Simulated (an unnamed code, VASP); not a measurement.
## Ca8CO: VASP beside the unnamed code

INCAR

```
ALGO = Normal ; DIPOL = 0.5 0.5 0.281
EDIFF = 1E-6 ; ENCUT = 520
GGA = PE ; IDIPOL = 3
ISIF = 2 ; ISMEAR = 0
LASPH = True ; LCHARG = False
LDIPOL = True ; LREAL = False
LWAVE = False ; NBANDS = 56
NELM = 100 ; PREC = Accurate
SIGMA = 0.1
```

File KPOINTS:

```
k-points
0
Gamma
  4 4 1
```

POSCAR

```
Ca8CO
1.0
    7.8132359319      0.0000000000      0.0000000000
    0.0000000000      7.8132359319      0.0000000000
    0.0000000000      0.0000000000     20.6093934330
Ca C O
8 1 1
Direct
    0.2500000000      0.2500000000      0.1940862555
    0.2500000000      0.7500000000      0.1940862555
    0.7500000000      0.2500000000      0.1940862555
    0.7500000000      0.7500000000      0.1940862555
    0.0000000000      0.0000000000      0.3206981057
    0.0000000000      0.5000000000      0.3206981057
    0.5000000000      0.0000000000      0.3206981057
    0.5000000000      0.5000000000      0.3206981057
    0.1770468721      0.7500000000      0.3750422572
    0.3229531279      0.7500000000      0.3750422572
```

Input for the unnamed code:

```yaml
crystal:
  lattice:
    - [7.8132359319, 0.0, 0.0]
    - [0.0, 7.8132359319, 0.0]
    - [0.0, 0.0, 20.609393433]
  atoms:
    - { symbol: Ca, position: [0.25, 0.25, 0.1940862555] }
    - { symbol: Ca, position: [0.25, 0.75, 0.1940862555] }
    - { symbol: Ca, position: [0.75, 0.25, 0.1940862555] }
    - { symbol: Ca, position: [0.75, 0.75, 0.1940862555] }
    - { symbol: Ca, position: [0.0, 0.0, 0.3206981057] }
    - { symbol: Ca, position: [0.0, 0.5, 0.3206981057] }
    - { symbol: Ca, position: [0.5, 0.0, 0.3206981057] }
    - { symbol: Ca, position: [0.5, 0.5, 0.3206981057] }
    - { symbol: C, position: [0.1770468721, 0.75, 0.3750422572] }
    - { symbol: O, position: [0.3229531279, 0.75, 0.3750422572] }
basis:
  ecutwfc: 420
kpoints:
  mp_grid: { grid: [4, 4, 1] }
hamiltonian:
  xc: pbe
scf:
  occupations: { method: gaussian, width: 0.1 }
output:
  forces: true
  eigenvalues: true
efield:
  axis: 3
  dipole_correction: true
  ramp_width: 0.04
```

Alike in both runs: task single point; functional PBE; k mesh 4 × 4 × 1; occupations gaussian, width 0.1 eV; no spin polarisation.

|  | VASP | unnamed code |
| --- | --- | --- |
| version | VASP 6.6.1 | unnamed code |
| potentials or method | VASP PAW PBE potentials, release 64 (Ca_sv, C, O) | scalar-relativistic, plane waves, PAW |
| plane-wave cutoff (eV) | 520 | 420 |
| valence electrons in the cell | 90 | 90 |

|  | VASP | unnamed code | unnamed code less VASP |
| --- | --- | --- | --- |
| gap on the k mesh at the Fermi level (eV) | none | none | - |
| rms of the force components (eV/Å) | 2.250 | 2.011 | -0.2385 |

Atom by atom the forces differ by 0.240 eV/Å (rms over components). A gap of «none» marks a metal or a gap that the smearing closes.

Noted on VASP's run: the standard files for N, O and F lose accuracy on very short bonds.

Cost of the runs:

|  | VASP | unnamed code |
| --- | --- | --- |
| wall time | not given | 25 s |
| run on | 1 core | 4 threads |
| processor | virtual AMD Turin | Intel Xeon Platinum 8375C (Ice Lake) |
| launch command | `mpirun -np 1 vasp_std > vasp.out` | `dft run input.yaml --threads 4 --pin off --max-ram 12288MiB --backend cpu --events-out ev --progress --plain --runs-dir out` |

Each run was timed once on a host shared with other jobs, which can slow it. A run may also have computed things that aren't shown. The unnamed code was a development build. These times show the scale of the cost.
